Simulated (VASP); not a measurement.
Set up this calculation in VASP 6.6.1, as the native input.

* Task: relaxation of cell and atoms
* Functional: PBE
* Potentials or basis: VASP PAW PBE potentials, release 64 (Mg, Zn, O)
* Cutoff: 600 eV
* k mesh: 6 × 6 × 1
* Occupations: gaussian, width 0.2 eV
* Spin: no spin polarisation
* Dipole correction: no
* Further INCAR settings: ALGO = Normal; EDIFF = 1e-06; IBRION = 2; EDIFFG = -0.08; NSW = 36; ISIF = 3

The structure of Mg2Zn3O lies in POSCAR:

```
Mg2Zn3O
1.0
    2.9000000000      0.0000000000      0.0000000000
   -1.4500000000      2.5114736700      0.0000000000
    0.0000000000      0.0000000000     22.8000000000
Mg Zn O
4 6 2
Direct
    0.6666666700      0.3333333300      0.5525000000
    0.3333333300      0.6666666700      0.4475000000
    0.3333333300      0.6666666700      0.0525000000
    0.6666666700      0.3333333300      0.9475000000
    0.0000000000      0.0000000000      0.8450000000
    0.3333333300      0.6666666700      0.7500000000
    0.0000000000      0.0000000000      0.6550000000
    0.0000000000      0.0000000000      0.3450000000
    0.6666666700      0.3333333300      0.2500000000
    0.0000000000      0.0000000000      0.1550000000
    0.0000000000      0.0000000000      0.5000000000
    0.0000000000      0.0000000000      0.0000000000
```

These files were run (other wordings do the same):

INCAR

```
SYSTEM = Mg2Zn3O
PREC = Accurate ; ENCUT = 600
EDIFF = 1E-6 ; ISMEAR = 0
SIGMA = 0.2 ; LREAL = .FALSE.
LASPH = .TRUE. ; NELM = 60
ALGO = Normal ; ISIF = 3
LWAVE = .FALSE. ; LCHARG = .FALSE.
GGA = PE ; IBRION = 2
NSW = 36 ; EDIFFG = -0.08
```

KPOINTS

```
regular mesh
0
G
  6 6 1
  0 0 0
```

Potentials or basis: VASP PAW PBE potentials, release 64 (Mg, Zn, O).

Command:

```sh
$ cat potpaw_PBE.64/Mg/POTCAR potpaw_PBE.64/Zn/POTCAR potpaw_PBE.64/O/POTCAR > POTCAR
$ mpirun -np 1 vasp_std > vasp.out
```

Results of the run:

| Quantity | Value |
| --- | --- |
| Relaxed volume | 14.81 Å³/atom |
| Relaxed cell | a = 3.035 Å, b = 3.035 Å, c = 22.279 Å, α = 90.00°, β = 90.00°, γ = 120.00° |
| Space group after relaxing (to 0.1 Å) | P6_3/mmc (No. 194) |
| Energy gained by relaxing | 52.7 meV/atom |
| Ionic steps | 8 |
| Pressure after relaxing | -0.2 GPa |
| Largest force after relaxing | 0.034 eV/Å |
| Band gap on the k mesh | zero (bands 46 and 47 overlap by 0.83 eV) |

Caveat: the k points lie up to 0.40 Å⁻¹ apart in the final cell, too coarse for converged energies and pressures of a metal; the relaxation stopped at a loose force limit of 0.08 eV/Å, so its end isn't a converged minimum.

It used 370 s of CPU time on 1 thread of Intel(R) Xeon(R) Platinum 8488C (Sapphire Rapids), on a shared host.
